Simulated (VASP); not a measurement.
Set up this calculation in VASP 6.6.1, as the native input.

- Task: single point
- Functional: PBE
- Potentials or basis: VASP PAW PBE potentials, release 64 (Cu, I)
- Cutoff: 520 eV
- k mesh: 6 × 6 × 6
- Occupations: fermi-dirac, width 0.1 eV
- Spin: collinear spin
- Starting moments: [0.1, 0.1, 0.0, 0.0] μB
- Hubbard terms: Cu d U = 6.9 eV
- Dipole correction: no
- Further INCAR settings: ALGO = Normal; EDIFF = 1e-06; NBANDS = 30

The structure of CuI lies in POSCAR:

```
CuI
1.0
    6.0630000000      3.0315000000      3.0315000000
    3.0315000000      6.0630000000      3.0315000000
    3.0315000000      3.0315000000      6.0630000000
Cu I
2 2
Direct
    0.3750000000      0.3750000000      0.3750000000
    0.8750000000      0.8750000000      0.8750000000
    0.0000000000      0.0000000000      0.0000000000
    0.5000000000      0.5000000000      0.5000000000
```

One way to write it, as run:

INCAR

```
ALGO = Normal ; EDIFF = 1E-6
ENCUT = 520 ; GGA = PE
ISIF = 2 ; ISMEAR = -1
ISPIN = 2 ; LASPH = True
LCHARG = True ; LDAU = True
LDAUJ = 0 0 ; LDAUL = 2 -1
LDAUPRINT = 1 ; LDAUTYPE = 2
LDAUU = 6.9 0 ; LELF = True
LMAXMIX = 4 ; LORBIT = 11
LREAL = False ; LVHAR = True
LWAVE = False ; MAGMOM = 0.1 0.1 0 0
NBANDS = 30 ; NELM = 150
PREC = Accurate ; SIGMA = 0.1
```

KPOINTS

```
k-points
0
Gamma
  6 6 6
```

Potentials or basis: VASP PAW PBE potentials, release 64 (Cu, I).

Launch:

```console
$ cat potpaw_PBE.64/Cu/POTCAR potpaw_PBE.64/I/POTCAR > POTCAR
$ mpirun -np 1 vasp_std > vasp.out
```

It gave:

The pressure is 1.2 GPa and the band gap on the k mesh is 2.17 eV. The net moment is 0.00 μB per cell and the valence electrons inside the program's atomic spheres are Cu 10.08; I 4.32.

Caveat: spin-orbit coupling is left out, which moves the levels of the heavy elements.

Wall time 5.9 min on 1 thread of AMD EPYC 9R45 96-Core Processor (Zen 5) (shared host), peak memory 0.58 GiB.
